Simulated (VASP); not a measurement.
# ZnS (P6_3mc) in VASP: single point with PBE

Aim: the single point of ZnS with PBE.

Program: VASP 6.6.1. These are calculated values, not measurements. Logs are shortened: lines on timing, memory, paths and dates and some standing lists are left out, and cuts for length are marked.

### 1 The cell of the first run

It takes space group P6_3mc (No. 186, hexagonal). The conventional cell has a = 3.823 Å, b = 3.823 Å, c = 12.520 Å, α = 90.00°, β = 90.00°, γ = 120.00°. Zn (site symmetry 3m) has 4 S at 2.34 to 2.35 Å within 3.1 Å. Within 3.1 Å of Zn (site symmetry 3m) lie 4 S at 2.34 to 2.35 Å. Within 3.1 Å of S (site symmetry 3m) lie 4 Zn at 2.34 to 2.35 Å. S (site symmetry 3m) has 4 Zn at 2.34 to 2.35 Å within 3.1 Å.

### 2 Single point, PBE

The input, INCAR:

```
SYSTEM = ZnS
PREC = Accurate
ENCUT = 500
EDIFF = 1E-6
ISMEAR = 0
SIGMA = 0.01
LREAL = .FALSE.
LASPH = .TRUE.
NELM = 120
ALGO = Normal
ISIF = 2
LWAVE = .FALSE.
LCHARG = .FALSE.
GGA = PE
NBANDS = 46
GGA_COMPAT = .FALSE.
```

The input, KPOINTS:

```
Automatic mesh
0
G
  5 5 2
  0 0 0
```

The input, POSCAR:

```
ZnS
1.0
    3.8227000000      0.0000000000      0.0000000000
   -1.9113500000      3.3105550000      0.0000000000
    0.0000000000      0.0000000000     12.5200000000
Zn S
4 4
Direct
    0.0000000000      0.0000000000      0.0000000000
    0.0000000000      0.0000000000      0.5000000000
    0.3333333333      0.6666666667      0.2500000000
    0.6666666667      0.3333333333      0.7500000000
    0.0000000000      0.0000000000      0.1875000000
    0.0000000000      0.0000000000      0.6875000000
    0.3333333333      0.6666666667      0.4375000000
    0.6666666667      0.3333333333      0.9375000000
```

Potentials or basis: VASP PAW PBE potentials, release 64 (Zn, S).

Run with:

```
$ cat potpaw_PBE.64/Zn/POTCAR potpaw_PBE.64/S/POTCAR > POTCAR
$ mpirun -np 1 vasp_std > vasp.out
```

OUTCAR:

```text
SYSTEM = ZnS
   PREC = Accurate
   ENCUT = 500
   EDIFF = 1E-6
   ISMEAR = 0
   LREAL = .FALSE.
   LASPH = .TRUE.
   NELM = 120
   ISIF = 2
   GGA = PE

 ion  position               nearest neighbor table
   1  0.000  0.000  0.000-   8 2.34   8 2.34   8 2.34   5 2.35
   2  0.000  0.000  0.500-   7 2.34   7 2.34   7 2.34   6 2.35
   3  0.333  0.667  0.250-   5 2.34   5 2.34   5 2.34   7 2.35
   4  0.667  0.333  0.750-   6 2.34   6 2.34   6 2.34   8 2.35
   5  0.000  0.000  0.188-   3 2.34   3 2.34   3 2.34   1 2.35
   6  0.000  0.000  0.688-   4 2.34   4 2.34   4 2.34   2 2.35
   7  0.333  0.667  0.438-   2 2.34   2 2.34   2 2.34   3 2.35
   8  0.667  0.333  0.938-   1 2.34   1 2.34   1 2.34   4 2.35

  LATTYP: Found a hexagonal cell.
 ALAT       =     3.8227000000
 C/A-ratio  =     3.2751719988

  Lattice vectors:

 A1 = (   3.8227000000,   0.0000000000,   0.0000000000)
 A2 = (  -1.9113500000,   3.3105550000,   0.0000000000)
 A3 = (   0.0000000000,   0.0000000000,  12.5200000000)

Analysis of symmetry for initial positions (statically):
=====================================================================
 Subroutine PRICEL returns:
 Original cell was already a primitive cell.

 Routine SETGRP: Setting up the symmetry group for a
 hexagonal supercell.

 Subroutine GETGRP returns: Found 12 space group operations
 (whereof  6 operations were pure point group operations)
 out of a pool of 24 trial point group operations.

The static configuration has the point symmetry C_3v.
 The point group associated with its full space group is C_6v.

Analysis of symmetry for dynamics (positions and initial velocities):
=====================================================================
 Subroutine PRICEL returns:
 Original cell was already a primitive cell.

 Routine SETGRP: Setting up the symmetry group for a
 hexagonal supercell.

 Subroutine GETGRP returns: Found 12 space group operations
 (whereof  6 operations were pure point group operations)
 out of a pool of 24 trial point group operations.

The dynamic configuration has the point symmetry C_3v.
 The point group associated with its full space group is C_6v.

 Subroutine INISYM returns: Found 12 space group operations
 (whereof  6 operations are pure point group operations),
 and found     1 'primitive' translations

----------------------------------------------------------------------------------------

                                     Primitive cell

  volume of cell :     158.4438

  direct lattice vectors                    reciprocal lattice vectors
     3.822700000  0.000000000  0.000000000     0.261595208  0.151032078  0.000000000
    -1.911350000  3.310555000  0.000000000     0.000000000  0.302064155  0.000000000
     0.000000000  0.000000000 12.520000000     0.000000000  0.000000000  0.079872204

  length of vectors
     3.822700000  3.822699731 12.520000000     0.302064134  0.302064155  0.079872204

  position of ions in fractional coordinates (direct lattice)
     0.000000000  0.000000000  0.000000000
     0.000000000  0.000000000  0.500000000
     0.333333333  0.666666667  0.250000000
     0.666666667  0.333333333  0.750000000
     0.000000000  0.000000000  0.187500000
     0.000000000  0.000000000  0.687500000
     0.333333333  0.666666667  0.437500000
     0.666666667  0.333333333  0.937500000

  ion indices of the primitive-cell ions
   primitive index   ion index
                 1           1
                 2           2
                 3           3
                 4           4
                 5           5
                 6           6
                 7           7
                 8           8

----------------------------------------------------------------------------------------

 KPOINTS: Automatic mesh

Automatic generation of k-mesh.
 Grid dimensions read from file:
 generate k-points for:    5    5    2

 Generating k-lattice:

  Cartesian coordinates                     Fractional coordinates (reciprocal lattice)
     0.052319042  0.030206416  0.000000000     0.200000000 -0.000000000  0.000000000
     0.000000000  0.060412831  0.000000000     0.000000000  0.200000000  0.000000000
     0.000000000  0.000000000  0.039936102     0.000000000  0.000000000  0.500000000

  Length of vectors
     0.060412827  0.060412831  0.039936102

  Shift w.r.t. Gamma in fractional coordinates (k-lattice)
     0.000000000  0.000000000  0.000000000

 Subroutine IBZKPT returns following result:
 ===========================================

 Found     10 irreducible k-points:

 Following reciprocal coordinates:
            Coordinates               Weight
  0.000000  0.000000  0.000000      1.000000
  0.200000 -0.000000  0.000000      6.000000
  0.400000  0.000000  0.000000      6.000000
  0.200000  0.200000  0.000000      6.000000
  0.400000  0.200000  0.000000      6.000000
  0.000000  0.000000  0.500000      1.000000
  0.200000 -0.000000  0.500000      6.000000
  0.400000  0.000000  0.500000      6.000000
  0.200000  0.200000  0.500000      6.000000
  0.400000  0.200000  0.500000      6.000000
   k-points           NKPTS =     10   k-points in BZ     NKDIM =     10   number of bands    NBANDS=     46
   number of dos      NEDOS =    301   number of ions     NIONS =      8
   total plane-waves  NPLWV =  75264
   dimension x,y,z NGX =    28 NGY =   28 NGZ =   96
   dimension x,y,z NGXF=    56 NGYF=   56 NGZF=  192
   ions per type =               4   4
   NGX,Y,Z   is equivalent  to a cutoff of  12.18, 12.18, 12.75 a.u.
   NGXF,Y,Z  is equivalent  to a cutoff of  24.35, 24.35, 25.49 a.u.
 SYSTEM =  ZnS
   PREC   = accura    normal or accurate (medium, high low for compatibility)
   ISTART =      0    job   : 0-new  1-cont  2-samecut
   ICHARG =      2    charge: 1-file 2-atom 10-const
   ISPIN  =      1    spin polarized calculation?
   LNONCOLLINEAR =      F non collinear calculations
   LSORBIT =      F    spin-orbit coupling
   LASPH  =      T    aspherical Exc in radial PAW
   ENCUT  =  500.0 eV  36.75 Ry    6.06 a.u.   6.97  6.97 22.83*2*pi/ulx,y,z
   NELM   =    120;   NELMIN=  2; NELMDL= -5     # of ELM steps
   EDIFF  = 0.1E-05   stopping-criterion for ELM
   LREAL  =      F    real-space projection
   EDIFFG = 0.1E-04   stopping-criterion for IOM
   NSW    =      0    number of steps for IOM
   IBRION =     -1    ionic relax: 0-MD 1-quasi-New 2-CG
   NFREE  =      0    steps in history (QN), initial steepest desc. (CG)
   ISIF   =      2    stress and relaxation
   ISYM   =      2    0-nonsym 1-usesym 2-fastsym
   POTIM  = 0.5000    time-step for ionic-motion
   TEBEG  =    0.0;   TEEND  =   0.0 temperature during run
   PSTRESS=    0.0 pullay stress
   NELECT =      72.0000    total number of electrons
   NUPDOWN=      -1.0000    fix difference up-down
   EMIN   =  10.00;   EMAX   =-10.00  energy-range for DOS
   EFERMI =   0.00;   METHOD = LEGACY
   ISMEAR =     0;   SIGMA  =   0.01  broadening in eV -4-tet -1-fermi 0-gaus
   EFERMI_NEDOS =   21; number of points for ismear=-14 and -15
   IALGO  =     38    algorithm
   IMIX   =      4    mixing-type and parameters
     AMIX     =   0.40;   BMIX     =  1.00
     AMIX_MAG =   1.60;   BMIX_MAG =  1.00
  volume/ion in A,a.u.               =      19.81       133.65
  Fermi-wavevector in a.u.,A,eV,Ry     =   1.258618  2.378443 21.553245  1.584119
  Thomas-Fermi vector in A             =   2.392218
   LORBIT       =      0    0 simple, 1 ext, 2 COOP (PROOUT), +10 PAW based schemes
   GGA     = PE    functional components
   LHFCALC =     F    Hartree Fock is set to
   AEXX    =    0.0000 exact exchange contribution
   IVDW    =     0    specifies the selected vdW correction
   LEPSILON=     F    determine dielectric tensor
   LRPA    =     F    only Hartree local field effects (RPA)
 non-spin polarized calculation
 Gauss-broadening in eV      SIGMA  =   0.01
  energy-cutoff  :      500.00
  volume of cell :      158.44
 maximum number of plane-waves:      4061
 NGX is ok and might be reduce to    28

 number of electron      71.9999983 magnetization

 Free energy of the ion-electron system (eV)
  ---------------------------------------------------
  ext. energy  EPLUGINS =         0.00000000
  ---------------------------------------------------
  free energy    TOTEN  =       -27.36002053 eV

  energy without entropy =      -27.36002053  energy(sigma->0) =      -27.36002053

 E-fermi :   2.1615     XC(G=0):  -9.6067

 val. band max:        2.0830603824   @ k =   0.0000   0.0000   0.0000
 cond. band min:       4.2133854466   @ k =   0.0000   0.0000   0.0000
 fundamental gap:      2.1303250642
 Fermi energy:         2.1615437682

 k-point     1 :       0.0000    0.0000    0.0000
  band No.  band energies     occupation
      1     -11.0427      2.00000
      2     -10.6288      2.00000
      3     -10.6171      2.00000
      4     -10.1227      2.00000
      5      -4.2448      2.00000
      6      -4.2409      2.00000
[... 38 lines left out ...]
     45       8.7423      0.00000
     46       8.8800      0.00000

 k-point     2 :       0.2000   -0.0000    0.0000
  band No.  band energies     occupation
      1     -10.7880      2.00000
      2     -10.4218      2.00000
      3     -10.4102      2.00000
      4      -9.9887      2.00000
      5      -4.2620      2.00000
      6      -4.2406      2.00000
[... 38 lines left out ...]
     45       8.9739      0.00000
     46       9.0220      0.00000

 k-point     3 :       0.4000    0.0000    0.0000
  band No.  band energies     occupation
      1     -10.2566      2.00000
      2     -10.0439      2.00000
      3     -10.0345      2.00000
      4      -9.8163      2.00000
      5      -4.2744      2.00000
      6      -4.1955      2.00000
[... 332 lines left out ...]
     45       9.3797      0.00000
     46       9.3806      0.00000

 k-point    10 :       0.4000    0.2000    0.5000
  band No.  band energies     occupation
      1      -9.9901      2.00000
      2      -9.9901      2.00000
      3      -9.8476      2.00000
      4      -9.8476      2.00000
      5      -4.1791      2.00000
      6      -4.1791      2.00000
[... 38 lines left out ...]
     45       9.4055      0.00000
     46       9.4055      0.00000

------------------------ aborting loop because EDIFF is reached ----------------------------------------

  FORCE on cell =-STRESS in cart. coord.  units (eV):
  Direction    XX          YY          ZZ          XY          YZ          ZX
  --------------------------------------------------------------------------------------
  -------------------------------------------------------------------------------------
  Total        1.5884214      1.5884211      1.3392250      0.0000000     -0.0000000      0.0000000
  in kB       16.0620492     16.0620462     13.5421864      0.0000000     -0.0000000      0.0000000
  external PRESSURE =      15.2220940 kB  Pullay stress =       0.0000000 kB

 VOLUME and BASIS-vectors are now :
 -----------------------------------------------------------------------------
  energy-cutoff  :      500.00
  volume of cell :      158.44
      direct lattice vectors                 reciprocal lattice vectors
     3.822700000  0.000000000  0.000000000     0.261595208  0.151032078  0.000000000
    -1.911350000  3.310555000  0.000000000     0.000000000  0.302064155  0.000000000
     0.000000000  0.000000000 12.520000000     0.000000000  0.000000000  0.079872204

 POSITION                                       TOTAL-FORCE (eV/Angst)
 -----------------------------------------------------------------------------------
      0.00000      0.00000      0.00000         0.000000      0.000000      0.026484
      0.00000      0.00000      6.26000        -0.000000     -0.000000      0.026484
     -0.00000      2.20704      3.13000        -0.000000     -0.000000      0.011924
      1.91135      1.10352      9.39000         0.000000      0.000000      0.011924
      0.00000      0.00000      2.34750         0.000000      0.000000     -0.046832
      0.00000      0.00000      8.60750         0.000000     -0.000000     -0.046832
     -0.00000      2.20704      5.47750        -0.000000     -0.000000      0.008424
      1.91135      1.10352     11.73750         0.000000      0.000000      0.008424
 -----------------------------------------------------------------------------------
    total drift:                               -0.000001     -0.000002     -0.000468

  FREE ENERGIE OF THE ION-ELECTRON SYSTEM (eV)
  ---------------------------------------------------
  free  energy   TOTEN  =       -27.3600205304 eV

  energy  without entropy=      -27.3600205304  energy(sigma->0) =      -27.36002053
```

It took 81 s on 1 thread of Intel Xeon 8481C, shared host; peak memory 0.27 GiB.

What came out:

| Property | Result |
| --- | --- |
| Free energy | -27.3600 eV |
| Pressure | 1.5 GPa |
| Largest force | 0.047 eV/Å |
| Band gap on the k mesh | 2.13 eV |

Forces in eV/Å, atoms in the order of the input:
```
Zn   0.000  0.000  0.026
Zn   0.000  0.000  0.026
Zn   0.000  0.000  0.012
Zn   0.000  0.000  0.012
S    0.000  0.000 -0.047
S    0.000  0.000 -0.047
S    0.000  0.000  0.008
S    0.000  0.000  0.008
```

Stress tensor (GPa, compression positive):
```
1.61 0.00 0.00
0.00 1.61 0.00
0.00 0.00 1.35
```

Levels at points of the mesh, in eV from the valence-band top:
```tsv
k point	band 34	band 35	band 36	band 37	band 38	band 39
(0.00, 0.00, 0.00)	-0.04	0.00	0.00	2.13	3.19	3.38
(0.00, 0.00, 0.50)	-0.14	-0.14	-0.14	2.98	2.98	3.31
```
